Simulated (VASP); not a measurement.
# LaCdH3 (Pm-3m) in VASP: settings compared

Aim: see how the results for LaCdH3 move with the level of theory and the settings. Levels: r2SCAN, PBEsol. Tasks: single point.

Everything below comes from runs of VASP 6.6.1. Logs are shortened: lines on timing, memory, paths and dates and some standing lists are left out, and cuts for length are marked.

**1. The cell of the first run**

It takes space group Pm-3m (No. 221, cubic). Conventional cell: a = 4.018 Å, b = 4.018 Å, c = 4.018 Å, α = 90.00°, β = 90.00°, γ = 90.00°. Within 3.7 Å of La (site symmetry m-3m) lie 12 H at 2.84 Å and 8 Cd at 3.48 Å. H (site symmetry 4/mmm) has 2 Cd at 2.01 Å within 2.7 Å. Cd (site symmetry m-3m) has 6 H at 2.01 Å within 2.7 Å.

**2. Single point, r2SCAN**

Input file POSCAR:

```
LaCdH3
1.0
    4.0179420000      0.0000000000      0.0000000000
    0.0000000000      4.0179420000      0.0000000000
    0.0000000000      0.0000000000      4.0179420000
La H Cd
1 3 1
Direct
    0.0000000000      0.0000000000      0.0000000000
    0.5000000000      0.5000000000      0.0000000000
    0.0000000000      0.5000000000      0.5000000000
    0.5000000000      0.0000000000      0.5000000000
    0.5000000000      0.5000000000      0.5000000000
```

Input file INCAR.step1:

```
ALGO     = Normal         # electronic algorithm
EDIFF    = 1E-5           # SCF threshold, eV
ENCUT    = 550            # plane-wave cutoff, eV
GGA      = PE             # functional
GGA_COMPAT= F            
ISMEAR   = -1             # smearing method
LASPH    = T              # aspherical terms in the spheres
LCHARG   = F              # write CHGCAR
LMAXMIX  = 6              # l up to which the mixer works
LREAL    = F              # projectors in reciprocal space
LWAVE    = T              # write WAVECAR
NBANDS   = 21             # bands
NELM     = 200            # most SCF steps
PREC     = Accurate       # precision mode
SIGMA    = 0.0648         # smearing width, eV
```

Input file INCAR.step2:

```
ALGO     = Normal         # electronic algorithm
EDIFF    = 1E-6           # SCF threshold, eV
ENCUT    = 550            # plane-wave cutoff, eV
GGA_COMPAT= F            
ISIF     = 2              # what is computed and relaxed
ISMEAR   = -1             # smearing method
ISTART   = 1            
LASPH    = T              # aspherical terms in the spheres
LCHARG   = F              # write CHGCAR
LMAXMIX  = 6              # l up to which the mixer works
LMIXTAU  = T            
LREAL    = F              # projectors in reciprocal space
LWAVE    = F              # write WAVECAR
METAGGA  = R2SCAN         # meta-GGA
NBANDS   = 21             # bands
NELM     = 200            # most SCF steps
PREC     = Accurate       # precision mode
SIGMA    = 0.0648         # smearing width, eV
```

Input file KPOINTS:

```
k-points
0
Gamma
  5 5 5
```

Potentials or basis: VASP PAW PBE potentials, release 64 (La, H, Cd).

Launch:

```console
$ cat potpaw_PBE.64/La/POTCAR potpaw_PBE.64/H/POTCAR potpaw_PBE.64/Cd/POTCAR > POTCAR
$ cp INCAR.step1 INCAR
$ mpirun -np 1 vasp_std > vasp.out
$ cp INCAR.step2 INCAR
$ mpirun -np 1 vasp_std > vasp.out
```

OUTCAR:

```text
EDIFF = 1E-6
   ENCUT = 550
   ISIF = 2
   ISMEAR = -1
   ISTART = 1
   LASPH = T
   LREAL = F
   METAGGA = R2SCAN
   NELM = 200
   PREC = Accurate

 ion  position               nearest neighbor table
   1  0.000  0.000  0.000-   5 3.48   5 3.48   5 3.48   5 3.48   5 3.48   5 3.48   5 3.48   5 3.48

   2  0.500  0.500  0.000-   5 2.01   5 2.01
   3  0.000  0.500  0.500-   5 2.01   5 2.01
   4  0.500  0.000  0.500-   5 2.01   5 2.01
   5  0.500  0.500  0.500-   2 2.01   3 2.01   4 2.01   2 2.01   4 2.01   3 2.01   1 3.48   1 3.48
                             1 3.48   1 3.48   1 3.48   1 3.48   1 3.48   1 3.48

  LATTYP: Found a simple cubic cell.
 ALAT       =     4.0179420000

  Lattice vectors:

 A1 = (   4.0179420000,   0.0000000000,   0.0000000000)
 A2 = (   0.0000000000,   4.0179420000,   0.0000000000)
 A3 = (   0.0000000000,   0.0000000000,   4.0179420000)

Analysis of symmetry for initial positions (statically):
=====================================================================
 Subroutine PRICEL returns:
 Original cell was already a primitive cell.

 Routine SETGRP: Setting up the symmetry group for a
 simple cubic supercell.

 Subroutine GETGRP returns: Found 48 space group operations
 (whereof 48 operations were pure point group operations)
 out of a pool of 48 trial point group operations.

The static configuration has the point symmetry O_h .

Analysis of symmetry for dynamics (positions and initial velocities):
=====================================================================
 Subroutine PRICEL returns:
 Original cell was already a primitive cell.

 Routine SETGRP: Setting up the symmetry group for a
 simple cubic supercell.

 Subroutine GETGRP returns: Found 48 space group operations
 (whereof 48 operations were pure point group operations)
 out of a pool of 48 trial point group operations.

The dynamic configuration has the point symmetry O_h .

 Subroutine INISYM returns: Found 48 space group operations
 (whereof 48 operations are pure point group operations),
 and found     1 'primitive' translations

----------------------------------------------------------------------------------------

                                     Primitive cell

  volume of cell :      64.8651

  direct lattice vectors                    reciprocal lattice vectors
     4.017942000  0.000000000  0.000000000     0.248883632  0.000000000  0.000000000
     0.000000000  4.017942000  0.000000000     0.000000000  0.248883632  0.000000000
     0.000000000  0.000000000  4.017942000     0.000000000  0.000000000  0.248883632

  length of vectors
     4.017942000  4.017942000  4.017942000     0.248883632  0.248883632  0.248883632

  position of ions in fractional coordinates (direct lattice)
     0.000000000  0.000000000  0.000000000
     0.500000000  0.500000000  0.000000000
     0.000000000  0.500000000  0.500000000
     0.500000000  0.000000000  0.500000000
     0.500000000  0.500000000  0.500000000

  ion indices of the primitive-cell ions
   primitive index   ion index
                 1           1
                 2           2
                 3           3
                 4           4
                 5           5

----------------------------------------------------------------------------------------

 KPOINTS: k-points

Automatic generation of k-mesh.
 Grid dimensions read from file:
 generate k-points for:    5    5    5

 Generating k-lattice:

  Cartesian coordinates                     Fractional coordinates (reciprocal lattice)
     0.049776726  0.000000000  0.000000000     0.200000000  0.000000000  0.000000000
     0.000000000  0.049776726  0.000000000     0.000000000  0.200000000  0.000000000
     0.000000000  0.000000000  0.049776726     0.000000000  0.000000000  0.200000000

  Length of vectors
     0.049776726  0.049776726  0.049776726

  Shift w.r.t. Gamma in fractional coordinates (k-lattice)
     0.000000000  0.000000000  0.000000000

 Subroutine IBZKPT returns following result:
 ===========================================

 Found     10 irreducible k-points:

 Following reciprocal coordinates:
            Coordinates               Weight
  0.000000  0.000000  0.000000      1.000000
  0.200000  0.000000  0.000000      6.000000
  0.400000  0.000000  0.000000      6.000000
  0.200000  0.200000  0.000000     12.000000
  0.400000  0.200000  0.000000     24.000000
  0.400000  0.400000  0.000000     12.000000
  0.200000  0.200000  0.200000      8.000000
  0.400000  0.200000  0.200000     24.000000
  0.400000  0.400000  0.200000     24.000000
  0.400000  0.400000  0.400000      8.000000
   k-points           NKPTS =     10   k-points in BZ     NKDIM =     10   number of bands    NBANDS=     21
   number of dos      NEDOS =    301   number of ions     NIONS =      5
   total plane-waves  NPLWV =  32768
   dimension x,y,z NGX =    32 NGY =   32 NGZ =   32
   dimension x,y,z NGXF=    64 NGYF=   64 NGZF=   64
   ions per type =               1   3   1
   NGX,Y,Z   is equivalent  to a cutoff of  13.24, 13.24, 13.24 a.u.
   NGXF,Y,Z  is equivalent  to a cutoff of  26.48, 26.48, 26.48 a.u.
 SYSTEM =  unknown system
   PREC   = accura    normal or accurate (medium, high low for compatibility)
   ISTART =      1    job   : 0-new  1-cont  2-samecut
   ICHARG =      0    charge: 1-file 2-atom 10-const
   ISPIN  =      1    spin polarized calculation?
   LNONCOLLINEAR =      F non collinear calculations
   LSORBIT =      F    spin-orbit coupling
   LASPH  =      T    aspherical Exc in radial PAW
   ENCUT  =  550.0 eV  40.42 Ry    6.36 a.u.   7.68  7.68  7.68*2*pi/ulx,y,z
   NELM   =    200;   NELMIN=  2; NELMDL=  0     # of ELM steps
   EDIFF  = 0.1E-05   stopping-criterion for ELM
   LREAL  =      F    real-space projection
   EDIFFG = 0.1E-04   stopping-criterion for IOM
   NSW    =      0    number of steps for IOM
   IBRION =     -1    ionic relax: 0-MD 1-quasi-New 2-CG
   NFREE  =      0    steps in history (QN), initial steepest desc. (CG)
   ISIF   =      2    stress and relaxation
   ISYM   =      2    0-nonsym 1-usesym 2-fastsym
   POTIM  = 0.5000    time-step for ionic-motion
   TEBEG  =    0.0;   TEEND  =   0.0 temperature during run
   PSTRESS=    0.0 pullay stress
   NELECT =      26.0000    total number of electrons
   NUPDOWN=      -1.0000    fix difference up-down
   EMIN   =  10.00;   EMAX   =-10.00  energy-range for DOS
   EFERMI =   0.00;   METHOD = LEGACY
   ISMEAR =    -1;   SIGMA  =   0.06  broadening in eV -4-tet -1-fermi 0-gaus
   EFERMI_NEDOS =   21; number of points for ismear=-14 and -15
   IALGO  =     38    algorithm
   IMIX   =      4    mixing-type and parameters
     AMIX     =   0.40;   BMIX     =  1.00
     AMIX_MAG =   1.60;   BMIX_MAG =  1.00
  volume/ion in A,a.u.               =      12.97        87.55
  Fermi-wavevector in a.u.,A,eV,Ry     =   1.207060  2.281013 19.823613  1.456994
  Thomas-Fermi vector in A             =   2.342709
   LORBIT       =      0    0 simple, 1 ext, 2 COOP (PROOUT), +10 PAW based schemes
   METAGGA = R2SCAN    functional components
   LHFCALC =     F    Hartree Fock is set to
   AEXX    =    0.0000 exact exchange contribution
   IVDW    =     0    specifies the selected vdW correction
   LEPSILON=     F    determine dielectric tensor
   LRPA    =     F    only Hartree local field effects (RPA)
 non-spin polarized calculation
  energy-cutoff  :      550.00
  volume of cell :       64.87
 maximum number of plane-waves:      1935
 NGX is ok and might be reduce to    32

 number of electron      26.0000006 magnetization

 Free energy of the ion-electron system (eV)
  ---------------------------------------------------
  ext. energy  EPLUGINS =         0.00000000
  ---------------------------------------------------
  free energy    TOTEN  =       -60.38467377 eV

  energy without entropy =      -60.35101434  energy(sigma->0) =      -60.36784405

 E-fermi :   6.7843     XC(G=0): -10.9428

 val. band max:        6.6688167999   @ k =   0.2000   0.2000   0.0000
 cond. band min:       6.7878807648   @ k =   0.4000   0.0000   0.0000
 fundamental gap:      0.1190639649
 Fermi energy:         6.7843070654

 k-point     1 :       0.0000    0.0000    0.0000
  band No.  band energies     occupation
      1     -28.0126      2.00000
      2     -11.1626      2.00000
      3     -11.1626      2.00000
      4     -11.1626      2.00000
      5      -4.1585      2.00000
      6      -4.1585      2.00000
[... 13 lines left out ...]
     20       9.2516      0.00000
     21       9.2516      0.00000

 k-point     2 :       0.2000    0.0000    0.0000
  band No.  band energies     occupation
      1     -28.0008      2.00000
      2     -11.3679      2.00000
      3     -11.1497      2.00000
      4     -11.1497      2.00000
      5      -4.1375      2.00000
      6      -3.9744      2.00000
[... 13 lines left out ...]
     20       8.9260      0.00000
     21       8.9260      0.00000

 k-point     3 :       0.4000    0.0000    0.0000
  band No.  band energies     occupation
      1     -27.9818      2.00000
      2     -11.6736      2.00000
      3     -11.1286      2.00000
      4     -11.1286      2.00000
      5      -4.1033      2.00000
      6      -3.6880      2.00000
[... 13 lines left out ...]
     20       8.6964      0.00000
     21       8.6964      0.00000
[... 121 lines left out ...]
 k-point     9 :       0.4000    0.4000    0.2000
  band No.  band energies     occupation
      1     -27.9426      2.00000
      2     -11.5367      2.00000
      3     -11.5229      2.00000
      4     -11.2396      2.00000
      5      -3.7655      2.00000
      6      -3.2676      2.00000
[... 13 lines left out ...]
     20       8.7549      0.00000
     21       8.8452      0.00000

 k-point    10 :       0.4000    0.4000    0.4000
  band No.  band energies     occupation
      1     -27.9254      2.00000
      2     -11.4902      2.00000
      3     -11.4793      2.00000
      4     -11.4793      2.00000
      5      -3.2746      2.00000
      6      -3.2746      2.00000
[... 13 lines left out ...]
     20       8.9463      0.00000
     21       9.6674      0.00000

------------------------ aborting loop because EDIFF is reached ----------------------------------------

  FORCE on cell =-STRESS in cart. coord.  units (eV):
  Direction    XX          YY          ZZ          XY          YZ          ZX
  --------------------------------------------------------------------------------------
  -------------------------------------------------------------------------------------
  Total        0.6152464      0.6152464      0.6152464      0.0000000      0.0000000     -0.0000000
  in kB       15.1966776     15.1966776     15.1966776      0.0000000      0.0000000     -0.0000000
  external PRESSURE =      15.1966776 kB  Pullay stress =       0.0000000 kB

 VOLUME and BASIS-vectors are now :
 -----------------------------------------------------------------------------
  energy-cutoff  :      550.00
  volume of cell :       64.87
      direct lattice vectors                 reciprocal lattice vectors
     4.017942000  0.000000000  0.000000000     0.248883632  0.000000000  0.000000000
     0.000000000  4.017942000  0.000000000     0.000000000  0.248883632  0.000000000
     0.000000000  0.000000000  4.017942000     0.000000000  0.000000000  0.248883632

 POSITION                                       TOTAL-FORCE (eV/Angst)
 -----------------------------------------------------------------------------------
      0.00000      0.00000      0.00000         0.000000      0.000000      0.000000
      2.00897      2.00897      0.00000         0.000000      0.000000      0.000000
      0.00000      2.00897      2.00897         0.000000      0.000000      0.000000
      2.00897      0.00000      2.00897         0.000000      0.000000      0.000000
      2.00897      2.00897      2.00897         0.000000      0.000000      0.000000
 -----------------------------------------------------------------------------------
    total drift:                                0.000000     -0.000000     -0.000000

  FREE ENERGIE OF THE ION-ELECTRON SYSTEM (eV)
  ---------------------------------------------------
  free  energy   TOTEN  =       -60.3846737650 eV

  energy  without entropy=      -60.3510143426  energy(sigma->0) =      -60.36784405
```

It took 73 s on 1 thread of Intel Xeon 8481C, shared host; peak memory 0.2 GiB.

What came out:

```yaml
Free_energy: -60.3847 eV
Pressure: 1.5 GPa
Band_gap_on_the_k_mesh: zero (bands 13 and 14 overlap by 1.09 eV)
```

Levels at points of the mesh, in eV from the Fermi level:
```tsv
k point	band 10	band 11	band 12	band 13	band 14	band 15	band 16	band 17
(0.00, 0.00, 0.00)	-9.91	-3.06	-3.06	1.10	1.10	1.10	1.55	1.55
```

Caveat: the PAW data sets were made with another functional, which shifts forces and pressure a little; spin-orbit coupling is left out, which moves the levels of the heavy elements.

**3. Single point, PBEsol**

Input file INCAR:

```
ALGO     = Normal         # electronic algorithm
EDIFF    = 1E-6           # SCF threshold, eV
ENCUT    = 500            # plane-wave cutoff, eV
GGA      = PS             # functional
GGA_COMPAT= F            
ISIF     = 2              # what is computed and relaxed
ISMEAR   = -1             # smearing method
LASPH    = T              # aspherical terms in the spheres
LCHARG   = T              # write CHGCAR
LELF     = T              # ELF
LMAXMIX  = 6              # l up to which the mixer works
LREAL    = F              # projectors in reciprocal space
LVHAR    = T            
LWAVE    = F              # write WAVECAR
NBANDS   = 21             # bands
NELM     = 200            # most SCF steps
PREC     = Accurate       # precision mode
SIGMA    = 0.0648         # smearing width, eV
```

KPOINTS is that of step 2.

POSCAR is that of step 2.

Potentials or basis: VASP PAW PBE potentials, release 64 (La, H, Cd).

Launch:

```console
$ cat potpaw_PBE.64/La/POTCAR potpaw_PBE.64/H/POTCAR potpaw_PBE.64/Cd/POTCAR > POTCAR
$ mpirun -np 1 vasp_std > vasp.out
```

Run time: 22 s. Hardware: 1 thread of Intel Xeon 8481C, shared host; peak memory 0.18 GiB.

Results (log left out):

- Free energy: -16.7032 eV
- Pressure: -1.4 GPa
- Band gap on the k mesh: zero (bands 13 and 14 overlap by 1.05 eV)

Levels at points of the mesh, in eV from the Fermi level:
```tsv
k point	band 11	band 12	band 13	band 14	band 15	band 16
(0.00, 0.00, 0.00)	-2.69	-2.69	1.02	1.02	1.02	1.44
```

Caveat: the PAW data sets were made with another functional, which shifts forces and pressure a little; spin-orbit coupling is left out, which moves the levels of the heavy elements.

The gap in the log of VASP goes by the Fermi energy; the results here count the filled bands.